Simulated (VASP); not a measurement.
## Si18N24O (a cell with a defect): single point with PBE

Si18N24O (a cell with a defect):

```
CELL_PARAMETERS angstrom
7.66339 0.00000 0.00000
-3.83169 6.63669 0.00000
0.00000 0.00000 8.77842
ATOMIC_POSITIONS crystal
Si 0.22987 0.83376 0.25248
Si 0.40571 0.23329 0.08389
Si 0.82435 0.59813 0.08898
Si 0.17221 0.40639 0.25029
Si 0.57925 0.76151 0.24648
Si 0.76481 0.17252 0.08501
Si 0.24570 0.82646 0.58502
Si 0.41798 0.24915 0.41801
Si 0.83579 0.64208 0.42858
Si 0.18423 0.42148 0.58365
Si 0.64313 0.79074 0.56655
Si 0.76978 0.18692 0.41897
Si 0.23464 0.82713 0.91791
Si 0.40621 0.23332 0.75024
Si 0.83521 0.59494 0.75217
Si 0.17376 0.40675 0.91656
Si 0.59563 0.76822 0.90972
Si 0.76819 0.17808 0.74946
N 0.32122 0.66807 0.23986
N 0.66664 0.33548 0.08631
N 0.96848 0.68634 0.25282
N 0.30418 0.97380 0.08267
N 0.66520 0.70053 0.07923
N 0.31828 0.29001 0.24686
N 0.02763 0.32952 0.08276
N 0.69877 0.02929 0.25238
N 0.35638 0.67817 0.58545
N 0.67737 0.35141 0.41849
N 0.98633 0.63993 0.59325
N 0.30880 0.97835 0.41836
N 0.59798 0.63381 0.39821
N 0.32813 0.29957 0.58664
N 0.03483 0.33555 0.41716
N 0.68793 0.04132 0.58408
N 0.33467 0.66713 0.91450
N 0.66683 0.33601 0.75743
N 0.97226 0.66982 0.92373
N 0.30155 0.97244 0.75325
N 0.68055 0.70354 0.74908
N 0.32940 0.30086 0.91769
N 0.03262 0.32932 0.75108
N 0.69989 0.03073 0.91625
O 0.89107 0.87820 0.50252
```

- Program: VASP 6.6.1
- Task: single point
- Functional: PBE
- Potentials or basis: VASP PAW PBE potentials, release 64 (Si, N, O)
- Cutoff: 520 eV
- k mesh: 1 × 1 × 1, shifted
- Occupations: fermi-dirac, width 0.01 eV
- Spin: no spin polarisation

```yaml
Largest_force: 0.091 eV/Å
```

Forces in eV/Å, atoms in the order of the input:
```
Si   0.001 -0.005 -0.005
Si   0.001 -0.005 -0.002
Si  -0.005  0.000 -0.002
Si   0.000 -0.003 -0.004
Si  -0.004  0.011 -0.017
Si   0.004  0.009 -0.005
Si  -0.007  0.014  0.003
Si  -0.017 -0.006  0.003
Si   0.043 -0.070 -0.039
Si   0.004 -0.024  0.000
Si  -0.075 -0.009  0.043
Si   0.014 -0.006  0.002
Si  -0.001 -0.001  0.001
Si   0.001 -0.003  0.001
Si  -0.009 -0.007  0.009
Si   0.007 -0.001  0.001
Si  -0.002  0.007  0.001
Si   0.002  0.005  0.002
N    0.000  0.001  0.003
N   -0.001  0.001  0.000
N    0.002  0.002  0.003
N   -0.002  0.001  0.003
N   -0.001  0.002  0.003
N    0.001  0.004  0.000
N    0.001 -0.001  0.000
N    0.001 -0.009  0.002
N    0.007  0.004 -0.001
N    0.002  0.008 -0.001
N   -0.003  0.010 -0.002
N    0.001  0.001  0.000
N    0.008  0.010  0.006
N    0.000  0.004  0.000
N   -0.006 -0.002  0.000
N    0.008 -0.005 -0.004
N    0.000 -0.001  0.001
N   -0.001  0.004  0.001
N   -0.001  0.001 -0.002
N    0.000  0.001 -0.003
N    0.003  0.001 -0.001
N    0.000  0.000  0.002
N   -0.007 -0.002  0.000
N    0.003 -0.004 -0.001
O    0.030  0.063 -0.002
```

Levels at points of the mesh, in eV from the Fermi level:
| k point | band 98 | band 99 | band 100 | band 101 | band 102 | band 103 |
| --- | --- | --- | --- | --- | --- | --- |
| (0.25, 0.25, 0.25) | -1.04 | -0.87 | -0.24 | 3.72 | 3.89 | 4.08 |

Wall time 2.9 min on 1 thread of Intel(R) Xeon(R) Platinum 8259CL CPU @ 2.50GHz (Skylake/Cascade Lake), on a shared host, peak memory 0.54 GiB.

Caveat: the cell carries a net charge on a neutralising background, which shifts energy and pressure; the cell is charged against a uniform background, so pressure and absolute levels hang on convention.
